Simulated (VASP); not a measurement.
# NaHF2 (R-3m) in VASP: notebook

The runs below take NaHF2 through single point, relaxation of cell and atoms, with PBEsol.

All numbers are computed with VASP 6.6.1; they aren't measurements. Logs are shortened: lines on timing, memory, paths and dates and some standing lists are left out, and cuts for length are marked.

### 1 The cell of the first run

The structure is trigonal, space group R-3m (No. 166). The conventional cell has a = 3.481 Å, b = 3.481 Å, c = 13.723 Å, α = 90.00°, β = 90.00°, γ = 120.00°. Na (site symmetry -3m) has 6 F at 2.31 Å and 6 H at 3.04 Å within 3.1 Å. Within 1.5 Å of H (site symmetry -3m) lie 2 F at 1.14 Å. F (site symmetry 3m) has 1 H at 1.14 Å within 1.5 Å.

### 2 Single point, PBEsol

INCAR reads:

```
SYSTEM = NaHF2
  PREC = Accurate
  ENCUT = 600
  EDIFF = 1E-6
  ISMEAR = 1
  SIGMA = 0.05
  LREAL = .False.
  LASPH = .True.
  NELM = 120
  ALGO = Normal
  ISIF = 2
  LWAVE = .False.
  LCHARG = .True.
  GGA = PS
  LELF = .True.
  LVHAR = .True.
  NBANDS = 19
  GGA_COMPAT = .False.
```

KPOINTS reads:

```
regular mesh
0
Gamma
  14 14 14
  0 0 0
```

POSCAR reads:

```
NaHF2
1.0
    1.7405736490      1.0049206648      4.5742715289
   -1.7405736490      1.0049206648      4.5742715289
    0.0000000000     -2.0098413295      4.5742715289
Na H F
1 1 2
Direct
    0.0000000000      0.0000000000      0.0000000000
    0.5000000000      0.5000000000      0.5000000000
    0.4168031874      0.4168031874      0.4168031874
    0.5831968126      0.5831968126      0.5831968126
```

Potentials or basis: VASP PAW PBE potentials, release 64 (Na_pv, H, F).

Run with:

```console
cat potpaw_PBE.64/Na_pv/POTCAR potpaw_PBE.64/H/POTCAR potpaw_PBE.64/F/POTCAR > POTCAR
mpirun -np 1 vasp_std > vasp.out
```

OUTCAR:

```text
SYSTEM = NaHF2
   PREC = Accurate
   ENCUT = 600
   EDIFF = 1E-6
   ISMEAR = 1
   LREAL = .False.
   LASPH = .True.
   NELM = 120
   ISIF = 2
   GGA = PS

 ion  position               nearest neighbor table
   1  0.000  0.000  0.000-   4 2.31   3 2.31   4 2.31   4 2.31   3 2.31   3 2.31
   2  0.500  0.500  0.500-   3 1.14   4 1.14
   3  0.417  0.417  0.417-   2 1.14   1 2.31   1 2.31   1 2.31
   4  0.583  0.583  0.583-   2 1.14   1 2.31   1 2.31   1 2.31

  LATTYP: Found a trigonal (rhomboedric) cell.
 ALAT       =     4.9963408801
 COS(alpha) =     0.7572771390

  Lattice vectors:

 A1 = (   1.7405736490,   1.0049206648,   4.5742715289)
 A2 = (  -1.7405736490,   1.0049206648,   4.5742715289)
 A3 = (   0.0000000000,  -2.0098413295,   4.5742715289)

Analysis of symmetry for initial positions (statically):
=====================================================================
 Subroutine PRICEL returns:
 Original cell was already a primitive cell.

 Routine SETGRP: Setting up the symmetry group for a
 trigonal (rhombohedral) supercell.

 Subroutine GETGRP returns: Found 12 space group operations
 (whereof 12 operations were pure point group operations)
 out of a pool of 12 trial point group operations.

The static configuration has the point symmetry D_3d.

Analysis of symmetry for dynamics (positions and initial velocities):
=====================================================================
 Subroutine PRICEL returns:
 Original cell was already a primitive cell.

 Routine SETGRP: Setting up the symmetry group for a
 trigonal (rhombohedral) supercell.

 Subroutine GETGRP returns: Found 12 space group operations
 (whereof 12 operations were pure point group operations)
 out of a pool of 12 trial point group operations.

The dynamic configuration has the point symmetry D_3d.

 Subroutine INISYM returns: Found 12 space group operations
 (whereof 12 operations are pure point group operations),
 and found     1 'primitive' translations

----------------------------------------------------------------------------------------

                                     Primitive cell

  volume of cell :      48.0062

  direct lattice vectors                    reciprocal lattice vectors
     1.740573649  1.004920665  4.574271529     0.287261616  0.165850572  0.072871348
    -1.740573649  1.004920665  4.574271529    -0.287261616  0.165850572  0.072871348
     0.000000000 -2.009841329  4.574271529     0.000000000 -0.331701143  0.072871348

  length of vectors
     4.996340880  4.996340880  4.996340880     0.339611369  0.339611369  0.339611369

  position of ions in fractional coordinates (direct lattice)
     0.000000000  0.000000000  0.000000000
     0.500000000  0.500000000  0.500000000
     0.416803187  0.416803187  0.416803187
     0.583196813  0.583196813  0.583196813

  ion indices of the primitive-cell ions
   primitive index   ion index
                 1           1
                 2           2
                 3           3
                 4           4

----------------------------------------------------------------------------------------

 KPOINTS: regular mesh

Automatic generation of k-mesh.
 Grid dimensions read from file:
 generate k-points for:   14   14   14

 Generating k-lattice:

  Cartesian coordinates                     Fractional coordinates (reciprocal lattice)
     0.020518687  0.011846469  0.005205096     0.071428571 -0.000000000  0.000000000
    -0.020518687  0.011846469  0.005205096    -0.000000000  0.071428571  0.000000000
     0.000000000 -0.023692939  0.005205096     0.000000000  0.000000000  0.071428571

  Length of vectors
     0.024257955  0.024257955  0.024257955

  Shift w.r.t. Gamma in fractional coordinates (k-lattice)
     0.000000000  0.000000000  0.000000000

 Subroutine IBZKPT returns following result:
 ===========================================

 Found    288 irreducible k-points:

 Following reciprocal coordinates:
            Coordinates               Weight
  0.000000  0.000000  0.000000      1.000000
  0.071429  0.000000  0.000000      6.000000
  0.142857  0.000000  0.000000      6.000000
  0.214286  0.000000 -0.000000      6.000000
  0.285714  0.000000  0.000000      6.000000
  0.357143 -0.000000  0.000000      6.000000
[... 16 lines left out ...]
  0.214286  0.142857  0.000000     12.000000
  0.285714  0.142857  0.000000     12.000000
 [... further k-points ...]
   k-points           NKPTS =    288   k-points in BZ     NKDIM =    288   number of bands    NBANDS=     19
   number of dos      NEDOS =    301   number of ions     NIONS =      4
   total plane-waves  NPLWV =  64000
   dimension x,y,z NGX =    40 NGY =   40 NGZ =   40
   dimension x,y,z NGXF=    80 NGYF=   80 NGZF=   80
   ions per type =               1   1   2
   NGX,Y,Z   is equivalent  to a cutoff of  13.31, 13.31, 13.31 a.u.
   NGXF,Y,Z  is equivalent  to a cutoff of  26.62, 26.62, 26.62 a.u.
 SYSTEM =  NaHF2
   PREC   = accura    normal or accurate (medium, high low for compatibility)
   ISTART =      0    job   : 0-new  1-cont  2-samecut
   ICHARG =      2    charge: 1-file 2-atom 10-const
   ISPIN  =      1    spin polarized calculation?
   LNONCOLLINEAR =      F non collinear calculations
   LSORBIT =      F    spin-orbit coupling
   LASPH  =      T    aspherical Exc in radial PAW
   ENCUT  =  600.0 eV  44.10 Ry    6.64 a.u.   9.98  9.98  9.98*2*pi/ulx,y,z
   NELM   =    120;   NELMIN=  2; NELMDL= -5     # of ELM steps
   EDIFF  = 0.1E-05   stopping-criterion for ELM
   LREAL  =      F    real-space projection
   EDIFFG = 0.1E-04   stopping-criterion for IOM
   NSW    =      0    number of steps for IOM
   IBRION =     -1    ionic relax: 0-MD 1-quasi-New 2-CG
   NFREE  =      0    steps in history (QN), initial steepest desc. (CG)
   ISIF   =      2    stress and relaxation
   ISYM   =      2    0-nonsym 1-usesym 2-fastsym
   POTIM  = 0.5000    time-step for ionic-motion
   TEBEG  =    0.0;   TEEND  =   0.0 temperature during run
   PSTRESS=    0.0 pullay stress
   NELECT =      22.0000    total number of electrons
   NUPDOWN=      -1.0000    fix difference up-down
   EMIN   =  10.00;   EMAX   =-10.00  energy-range for DOS
   EFERMI =   0.00;   METHOD = LEGACY
   ISMEAR =     1;   SIGMA  =   0.05  broadening in eV -4-tet -1-fermi 0-gaus
   EFERMI_NEDOS =   21; number of points for ismear=-14 and -15
   IALGO  =     38    algorithm
   IMIX   =      4    mixing-type and parameters
     AMIX     =   0.40;   BMIX     =  1.00
     AMIX_MAG =   1.60;   BMIX_MAG =  1.00
  volume/ion in A,a.u.               =      12.00        80.99
  Fermi-wavevector in a.u.,A,eV,Ry     =   1.262166  2.385149 21.674950  1.593064
  Thomas-Fermi vector in A             =   2.395588
   LORBIT       =      0    0 simple, 1 ext, 2 COOP (PROOUT), +10 PAW based schemes
   GGA     = PS    functional components
   LHFCALC =     F    Hartree Fock is set to
   AEXX    =    0.0000 exact exchange contribution
   IVDW    =     0    specifies the selected vdW correction
   LEPSILON=     F    determine dielectric tensor
   LRPA    =     F    only Hartree local field effects (RPA)
 non-spin polarized calculation
 Methfessel and Paxton  Order N= 1 SIGMA  =   0.05
  energy-cutoff  :      600.00
  volume of cell :       48.01
 maximum number of plane-waves:      1618
   NGX = 19   NGY = 19   NGZ = 19

 number of electron      22.0000003 magnetization

 Free energy of the ion-electron system (eV)
  ---------------------------------------------------
  ext. energy  EPLUGINS =         0.00000000
  ---------------------------------------------------
  free energy    TOTEN  =       -17.70861523 eV

  energy without entropy =      -17.70907259  energy(sigma->0) =      -17.70876769

 E-fermi :  -3.9530     XC(G=0):  -8.1668

 val. band max:       -3.9613055586   @ k =   0.5000   0.5000   0.5000
 cond. band min:       2.9172564913   @ k =   0.0000   0.0000   0.0000
 fundamental gap:      6.8785620498
 Fermi energy:        -3.9529804781

 k-point     1 :       0.0000    0.0000    0.0000
  band No.  band energies     occupation
      1     -24.3471      2.00000
      2     -23.2586      2.00000
      3     -22.2401      2.00000
      4     -22.2401      2.00000
      5     -22.0377      2.00000
      6      -8.8904      2.00000
[... 11 lines left out ...]
     18      17.0538      0.00000
     19      17.0538      0.00000

 k-point     2 :       0.0714    0.0000    0.0000
  band No.  band energies     occupation
      1     -24.3478      2.00000
      2     -23.2497      2.00000
      3     -22.2410      2.00000
      4     -22.2365      2.00000
      5     -22.0472      2.00000
      6      -8.8738      2.00000
[... 11 lines left out ...]
     18      16.6245      0.00000
     19      16.9322      0.00000

 k-point     3 :       0.1429    0.0000    0.0000
  band No.  band energies     occupation
      1     -24.3499      2.00000
      2     -23.2242      2.00000
      3     -22.2434      2.00000
      4     -22.2267      2.00000
      5     -22.0743      2.00000
      6      -8.8261      2.00000
[... 11 lines left out ...]
     18      15.7122      0.00000
     19      16.6572      0.00000

 k-point     4 :       0.2143    0.0000   -0.0000
  band No.  band energies     occupation
      1     -24.3526      2.00000
      2     -23.1849      2.00000
      3     -22.2470      2.00000
      4     -22.2143      2.00000
      5     -22.1142      2.00000
      6      -8.7558      2.00000
[... 407 lines left out ...]
     18      15.2906      0.00000
     19      17.2057      0.00000

 k-point    23 :       0.2143    0.1429    0.0000
  band No.  band energies     occupation
      1     -24.3393      2.00000
      2     -23.2197      2.00000
      3     -22.2472      2.00000
      4     -22.2204      2.00000
      5     -22.0917      2.00000
      6      -8.7405      2.00000
[... 11 lines left out ...]
     18      15.1967      0.00000
     19      16.7299      0.00000

 k-point    24 :       0.2857    0.1429    0.0000
  band No.  band energies     occupation
      1     -24.3358      2.00000
      2     -23.1975      2.00000
      3     -22.2547      2.00000
      4     -22.2076      2.00000
      5     -22.1179      2.00000
      6      -8.6705      2.00000
[... 11 lines left out ...]
     18      15.3840      0.00000
     19      16.0474      0.00000

 [... further k-points ...]
[... 5 lines left out ...]
  --------------------------------------------------------------------------------------
  -------------------------------------------------------------------------------------
  Total       -0.0910980     -0.0910980      0.0954879      0.0000000      0.0000000      0.0000000
  in kB       -3.0403389     -3.0403389      3.1868479      0.0000000      0.0000000      0.0000000
  external PRESSURE =      -0.9646100 kB  Pullay stress =       0.0000000 kB

 VOLUME and BASIS-vectors are now :
 -----------------------------------------------------------------------------
  energy-cutoff  :      600.00
  volume of cell :       48.01
      direct lattice vectors                 reciprocal lattice vectors
     1.740573649  1.004920665  4.574271529     0.287261616  0.165850572  0.072871348
    -1.740573649  1.004920665  4.574271529    -0.287261616  0.165850572  0.072871348
     0.000000000 -2.009841329  4.574271529     0.000000000 -0.331701143  0.072871348

 POSITION                                       TOTAL-FORCE (eV/Angst)
 -----------------------------------------------------------------------------------
      0.00000      0.00000      0.00000         0.000000     -0.000000      0.000000
      0.00000      0.00000      6.86141        -0.000000      0.000000      0.000000
      0.00000      0.00000      5.71971         0.000000     -0.000000     -0.067265
      0.00000      0.00000      8.00310         0.000000      0.000000      0.067265
 -----------------------------------------------------------------------------------
    total drift:                                0.000000      0.000000     -0.000000

  FREE ENERGIE OF THE ION-ELECTRON SYSTEM (eV)
  ---------------------------------------------------
  free  energy   TOTEN  =       -17.7086152338 eV

  energy  without entropy=      -17.7090725885  energy(sigma->0) =      -17.70876769
```

It took 3 min on 1 thread of Intel Xeon 6975P-C (Granite Rapids), shared host; peak memory 0.43 GiB.

What came out:

```
Free energy            : -17.7086 eV
Pressure               : -0.1 GPa
Largest force          : 0.067 eV/Å
Band gap on the k mesh : 6.88 eV (least direct gap 7.05 eV)
```

Forces on the atoms (eV/Å):
```
Na   0.000  0.000  0.000
H    0.000  0.000  0.000
F    0.000  0.000 -0.067
F    0.000  0.000  0.067
```

Stress tensor (GPa, compression positive):
```
-0.30  0.00  0.00
 0.00 -0.30  0.00
 0.00  0.00  0.32
```

Levels at points of the mesh, in eV from the valence-band top:
```csv
k point,band 7,band 8,band 9,band 10,band 11,band 12,band 13,band 14,band 15,band 16
"(0.00, 0.00, 0.00)",-0.50,-0.50,-0.24,-0.24,-0.17,6.88,13.21,14.47,17.40,18.99
"(0.50, 0.00, 0.00)",-1.62,-0.66,-0.51,-0.35,-0.33,11.02,11.74,15.21,15.51,15.91
"(0.50, 0.50, 0.00)",-1.38,-0.85,-0.81,-0.53,-0.11,11.91,12.08,13.62,13.77,16.24
"(0.50, 0.50, 0.50)",-1.12,-0.72,-0.72,0.00,0.00,8.64,9.80,16.19,19.14,19.14
```

Caveat: the PAW data sets were made with another functional, which shifts forces and pressure a little.

### 3 Relaxation of cell and atoms, PBEsol

This run uses another cell than the first one, of 11.98 Å³/atom.

INCAR reads:

```
SYSTEM = NaHF2
PREC     = Accurate       ! precision mode
ENCUT    = 600            ! plane-wave cutoff, eV
EDIFF    = 1E-7           ! SCF threshold, eV
ISMEAR   = 1              ! smearing method
SIGMA    = 0.05           ! smearing width, eV
LREAL    = .False.        ! projectors in reciprocal space
LASPH    = .True.         ! aspherical terms in the spheres
NELM     = 120            ! most SCF steps
ALGO     = Normal         ! electronic algorithm
ISIF     = 3              ! what is computed and relaxed
LWAVE    = .False.        ! write WAVECAR
LCHARG   = .False.        ! write CHGCAR
GGA      = PS             ! functional
IBRION   = 2              ! ionic algorithm
NSW      = 80             ! ionic steps
EDIFFG   = -0.02          ! ionic threshold
GGA_COMPAT= .False.      
NELMIN   = 4
```

KPOINTS is that of step 2.

POSCAR reads:

```
NaHF2
1.0
    1.7370000000      1.0028574176      4.5833333333
   -1.7370000000      1.0028574176      4.5833333333
    0.0000000000     -2.0057148352      4.5833333333
Na H F
1 1 2
Direct
    0.0000000000      0.0000000000      0.0000000000
    0.5000000000      0.5000000000      0.5000000000
    0.4175996667      0.4175996667      0.4175996667
    0.5824003333      0.5824003333      0.5824003333
```

Potentials or basis: VASP PAW PBE potentials, release 64 (Na_pv, H, F).

Run with:

```console
cat potpaw_PBE.64/Na_pv/POTCAR potpaw_PBE.64/H/POTCAR potpaw_PBE.64/F/POTCAR > POTCAR
mpirun -np 1 vasp_std > vasp.out
```

Wall time 8 min (1 thread of Intel Xeon 6975P-C (Granite Rapids), shared host); peak memory 0.42 GiB.

It converged, with:

```yaml
Free_energy: -17.7088 eV
Relaxed_volume: 11.97 Å³/atom
Relaxed_cell: a = 5.011 Å, b = 5.011 Å, c = 5.011 Å, α = 40.51°, β = 40.51°, γ = 40.51°
Space_group_after_relaxing_to_0.1_Å: R-3m (No. 166)
Energy_gained_by_relaxing: 0.9 meV/atom
Ionic_steps: 5
Pressure_after_relaxing: -0.2 GPa
Largest_force_after_relaxing: 0.016 eV/Å
Band_gap_on_the_k_mesh: 6.89 eV (least direct gap 7.07 eV)
```

Forces on the atoms (eV/Å):
```
Na   0.000  0.000  0.000
H    0.000  0.000  0.000
F    0.000  0.000 -0.016
F    0.000  0.000  0.016
```

The path:
```csv
step,energy change (eV),largest force (eV/Å),pressure (GPa),volume (Å³)
1,0.0000,0.3382,0.40,47.90
2,0.0011,0.3342,-1.04,48.11
3,-0.0035,0.0139,-0.30,48.00
4,-0.0035,0.0207,-0.28,48.00
5,-0.0037,0.0159,-0.18,47.87
```

Final structure:
```
Na H F
1.0
     1.73456    1.00145    4.59304
    -1.73456    1.00145    4.59304
     0.00000   -2.00289    4.59304
Na H F
1 1 2
Direct
  0.00000 0.00000 0.00000
  0.50000 0.50000 0.50000
  0.41699 0.41699 0.41699
  0.58301 0.58301 0.58301
```

Levels at points of the mesh, in eV from the valence-band top:
```csv
k point,band 9,band 10,band 11,band 12,band 13,band 14
"(0.00, 0.00, 0.00)",-0.23,-0.23,-0.18,6.89,13.19,14.41
"(0.50, 0.00, 0.00)",-0.52,-0.37,-0.33,11.03,11.79,15.19
"(0.50, 0.50, 0.00)",-0.82,-0.55,-0.12,11.95,12.11,13.62
"(0.50, 0.50, 0.50)",-0.71,0.00,0.00,8.65,9.79,16.14
```

Caveat: the PAW data sets were made with another functional, which shifts forces and pressure a little. A k mesh can miss the band edges.
